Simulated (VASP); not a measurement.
Set up this calculation in VASP 6.6.1, as the native input.

| Quantity | Value |
| --- | --- |
| Task | single point |
| Functional | PBE |
| Potentials or basis | VASP PAW PBE potentials, release 64 (Zr_sv, B) |
| Cutoff | 420 eV |
| k mesh | 3 × 3 × 3 |
| Occupations | gaussian, width 0.1 eV |
| Spin | no spin polarisation |
| Dipole correction | no |
| Further INCAR settings | ALGO = Normal; EDIFF = 1e-06; NBANDS = 67 |

The structure of Zr7B8 (a cell with a defect) lies in POSCAR:

```
Zr7B8
1.0
    0.0000000000      4.6910940000      4.6910940000
    4.6910940000      0.0000000000      4.6910940000
    4.6910940000      4.6910940000      0.0000000000
Zr B
7 8
Direct
    0.0145015214      0.0001080771      0.1276928154
   -0.1598581269      0.0611103721      0.6533784017
   -0.0831884844      0.4937089302      0.1133850654
    0.1885042167      0.3039875134      0.5739714446
    0.5850915586     -0.1007800100      0.3871225987
    0.4890568170      0.4627386490      0.0199662382
    0.3739915465      0.5790130191      0.5664782032
    0.2118053912      0.1065352773      0.2749591034
    0.4152033619      0.1190681747      0.9785440241
    0.4605504601      0.8979168825     -0.1644110095
    0.2451632817      0.8696523668      0.7813793542
    0.6365923386      0.2674340996      0.3471939594
    0.7797994455      0.4597254926      0.6241538754
    0.3986441116      0.7961388111      0.1549553260
    0.8056546085      0.6805093865      0.6820623292
```

One way to write it, as run:

INCAR

```
PREC = Accurate
ENCUT = 420
EDIFF = 1E-6
ISMEAR = 0
SIGMA = 0.1
LREAL = False
LASPH = True
NELM = 120
ALGO = Normal
ISIF = 2
LWAVE = False
LCHARG = False
GGA = PE
NBANDS = 67
GGA_COMPAT = False
```

KPOINTS

```
Automatic mesh
0
Gamma
  3 3 3
```

Potentials or basis: VASP PAW PBE potentials, release 64 (Zr_sv, B).

Launch:

```console
$ cat potpaw_PBE.64/Zr_sv/POTCAR potpaw_PBE.64/B/POTCAR > POTCAR
$ mpirun -np 1 vasp_std > vasp.out
```

Results of the run:

```json
{
 "Pressure": "1.3 GPa",
 "Largest force": "2.873 eV/Å",
 "Band gap on the k mesh": "zero (bands 54 and 55 overlap by 0.13 eV)"
}
```

Caveat: the k points lie up to 0.39 Å⁻¹ apart.

Wall time 8.3 min on 1 thread of Intel Xeon 8259CL, on a shared host, peak memory 0.37 GiB.
